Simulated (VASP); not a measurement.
A run of VASP 6.6.1:

The input POSCAR:

```
MoS2
1.0
    0.0000000290      5.5139560378      0.0000000000
   -4.7752260186     -2.7569779938      0.0000000000
    0.0000000000      0.0000000000     24.4596027290
S Mo
6 3
Direct
    0.8333333333      0.1666666667      0.5614968748
    0.5000000000      0.5000000000      0.5619731035
    0.1666666667      0.8333333333      0.5611841267
    0.8333333333      0.1666666667      0.6896078207
    0.5000000000      0.5000000000      0.6898491900
    0.1666666667      0.8333333333      0.6894481328
    0.1673921624      0.5004967895      0.6262873138
    0.8331046270      0.8326078376      0.6262873138
    0.4995032105      0.1668953730      0.6262873138
```

File INCAR.step1:

```
SYSTEM = MoS2
ALGO = Normal
DIPOL = 0.5 0.5 0.626
EDIFF = 1E-5
ENCUT = 440
GGA = PE
GGA_COMPAT = .False.
IDIPOL = 3
ISMEAR = 0
LASPH = .True.
LCHARG = .False.
LDIPOL = .True.
LREAL = .False.
LWAVE = .True.
NBANDS = 49
NELM = 120
NELMDL = -8
PREC = Accurate
SIGMA = 0.04
```

File INCAR.step2:

```
SYSTEM = MoS2
ALGO = Normal
DIPOL = 0.5 0.5 0.626
EDIFF = 1E-6
ENCUT = 440
GGA_COMPAT = .False.
IDIPOL = 3
ISIF = 2
ISMEAR = 0
ISTART = 1
LASPH = .True.
LCHARG = .True.
LDIPOL = .True.
LELF = .True.
LMIXTAU = .True.
LREAL = .False.
LVACPOTAV = .True.
LVHAR = .True.
LWAVE = .False.
METAGGA = R2SCAN
NBANDS = 49
NELM = 120
PREC = Accurate
SIGMA = 0.04
```

The input KPOINTS:

```
k-points
0
Gamma
  9 9 1
  0 0 0
```

Potentials or basis: VASP PAW PBE potentials, release 64 (S, Mo_sv).

Run with:

```console
$ cat potpaw_PBE.64/S/POTCAR potpaw_PBE.64/Mo_sv/POTCAR > POTCAR
$ cp INCAR.step1 INCAR
$ mpirun -np 1 vasp_std > vasp.out
$ cp INCAR.step2 INCAR
$ mpirun -np 1 vasp_std > vasp.out
```

Hardware: 1 thread of Intel Xeon 8259CL, on a shared host.

**Question.** How long does it take, and how much memory?

**Answer.** It took 80 min on 1 thread of Intel Xeon 8259CL, with other jobs on the host, peak memory 0.82 GiB. Counts: k points 15.
